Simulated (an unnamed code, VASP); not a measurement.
Given: the input of a run of VASP 6.6.1 on WC.

The input INCAR:

```
PREC = Accurate
ENCUT = 600
EDIFF = 1E-7
ISMEAR = -1
SIGMA = 0.05
LREAL = F
LASPH = T
NELM = 60
ALGO = Normal
ISIF = 3
LWAVE = F
LCHARG = F
GGA = RP
IVDW = 13
IBRION = 2
NSW = 60
EDIFFG = -0.01
```

Contents of KPOINTS:

```
regular mesh
0
Gamma
  10 10 6
```

File POSCAR:

```
WC
1.0
    1.6403461100     -2.1180379000      0.0000000000
    1.6403461100      2.1180379000      0.0000000000
    0.0000000000      0.0000000000      4.3094211000
W C
1 1
Direct
    0.5000000000      0.5000000000      0.5000000000
    0.0000000000      0.0000000000      0.0000000000
```

Potentials or basis: VASP PAW PBE potentials, release 64 (W_sv, C).

Launch:

```sh
$ cat potpaw_PBE.64/W_sv/POTCAR potpaw_PBE.64/C/POTCAR > POTCAR
$ mpirun -np 1 vasp_std > vasp.out
```

Problem. Translate it to the unnamed code. Potentials there: unnamed-code PAW.

Solution. As run (the cutoff follows the program's own potentials):

input.yaml

```yaml
crystal:
  lattice:
    - [1.64034611, -2.1180379, 0.0]
    - [1.64034611, 2.1180379, 0.0]
    - [0.0, 0.0, 4.3094211]
  atoms:
    - { symbol: W, position: [0.5, 0.5, 0.5] }
    - { symbol: C, position: [0.0, 0.0, 0.0] }
hamiltonian:
  xc: rpbe
  pseudopotentials: { kind: paw }
  dispersion: d4
kpoints:
  mp_grid: { grid: [10, 10, 6] }
scf:
  occupations: { method: fermi_dirac, width: 0.05 }
output:
  forces: true
  stress: true
  eigenvalues: true
relax:
  f_tol: 0.01
  max_steps: 40
  cell: { stress_tol: 0.05 }
```

Potentials or basis: unnamed-code PAW.

Command:

```bash
$ dft run input.yaml --threads 2 --pin off --max-ram 5632MiB --backend cpu --events-out ev --progress --plain --runs-dir out
```

Both were run:

|  | VASP | unnamed code | unnamed code less VASP |
| --- | --- | --- | --- |
| gap on the k mesh at the Fermi level, each at its own relaxed structure (eV) | none | none | - |
| relaxed volume (Å³/atom) | 11.29 | 11.27 | -0.020 |
| relaxed cell length with the largest relative difference (Å) | 3.009 | 3.007 | -0.0025 |

VASP's potentials were made for PBE, not for RPBE. A gap of «none» marks a metal or a gap that the smearing closes.

Spin-orbit coupling is off throughout. Noted on VASP's run: the volume moved by over 15 %. Noted on the unnamed code's run: the volume moved by over 15 %; the plane-wave basis is chosen anew once the cell has moved, so the energies of steps on either side of that aren't comparable.

Run times:

|  | VASP | unnamed code |
| --- | --- | --- |
| wall time | not given | 28 s |
| run on | 1 core | 2 threads |
| processor | Intel Xeon 6975P-C (Granite Rapids) | Arm Neoverse V1 |
| launch command | `mpirun -np 1 vasp_std > vasp.out` | `dft run input.yaml --threads 2 --pin off --max-ram 5632MiB --backend cpu --events-out ev --progress --plain --runs-dir out` |

Each run was timed once on a shared host, so it is rough. The unnamed code's time covers its whole relaxation, of 16 steps. The unnamed code was a development build.
